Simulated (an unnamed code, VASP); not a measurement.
**LiTi in VASP and in the unnamed code**

Contents of INCAR:

```
SYSTEM = LiTi
ALGO = Fast
EDIFF = 1E-6
EDIFFG = -0.04
ENCUT = 600
GGA = PE
IBRION = 2
ISIF = 3
ISMEAR = 0
LASPH = .True.
LCHARG = .False.
LREAL = .False.
LWAVE = .False.
NELM = 100
NSW = 90
PREC = Accurate
SIGMA = 0.1
```

File KPOINTS:

```
k-points
0
Gamma
  6 6 6
  0 0 0
```

File POSCAR:

```
LiTi
1.0
    3.0134006719      0.0000000000      0.0000000000
    0.0000000000      3.0134006719      0.0000000000
    0.0000000000      0.0000000000      3.0134006719
Li Ti
1 1
Direct
    0.0000000000      0.0000000000      0.0000000000
    0.5000000000      0.5000000000      0.5000000000
```

Input for the unnamed code:

```yaml
crystal:
  lattice:
    - [3.0134006719, 0.0, 0.0]
    - [0.0, 3.0134006719, 0.0]
    - [0.0, 0.0, 3.0134006719]
  atoms:
    - { symbol: Li, position: [0.0, 0.0, 0.0] }
    - { symbol: Ti, position: [0.5, 0.5, 0.5] }
basis:
  ecutwfc: 420
kpoints:
  mp_grid: { grid: [6, 6, 6] }
hamiltonian:
  xc: pbe
scf:
  occupations: { method: gaussian, width: 0.1 }
  lower_state_search: "off"
output:
  forces: true
  stress: true
  eigenvalues: true
relax:
  adjacent_minimum: "off"
  f_tol: 0.04
  max_steps: 70
  cell: { stress_tol: 0.4 }
```

Alike in both runs: task relaxation of cell and atoms; functional PBE; k mesh 6 × 6 × 6; occupations gaussian, width 0.1 eV; no spin polarisation.

```csv
,VASP,unnamed code
version,VASP 6.6.1,unnamed code
potentials or method,"VASP PAW PBE potentials, release 64 (Li_sv, Ti_sv), cutoff 600 eV","scalar-relativistic, plane waves, PAW"
valence electrons in the cell,15,15
```

```tsv
	VASP	unnamed code	unnamed code less VASP
gap on the k mesh at the Fermi level, each at its own relaxed structure (eV)	none	none	-
relaxed volume (Å³/atom)	16.06	15.97	-0.091
relaxed cell length with the largest relative difference (Å)	3.179	3.173	-0.0060
```

A gap of «none» marks a metal or a gap that the smearing closes.

Noted on VASP's run: the cutoff is short for stress, so the pressure is rough; the volume moved by over 15 %.

Run times:

|  | VASP | unnamed code |
| --- | --- | --- |
| wall time | not given | 3.2 s |
| run on | 1 core | 1 thread |
| processor | Intel Xeon Platinum 8488C (Sapphire Rapids) | Arm Neoverse V1 |
| launch command | `mpirun -np 1 vasp_std > vasp.out` | `dft run input.yaml --threads 1 --pin off --max-ram 2560MiB --backend cpu --events-out ev --progress --plain --runs-dir out` |

Each run was timed once on a shared host, so it is rough. The unnamed code's time covers its whole relaxation, of 4 steps. The unnamed code was a development build. These times show the scale of the cost.
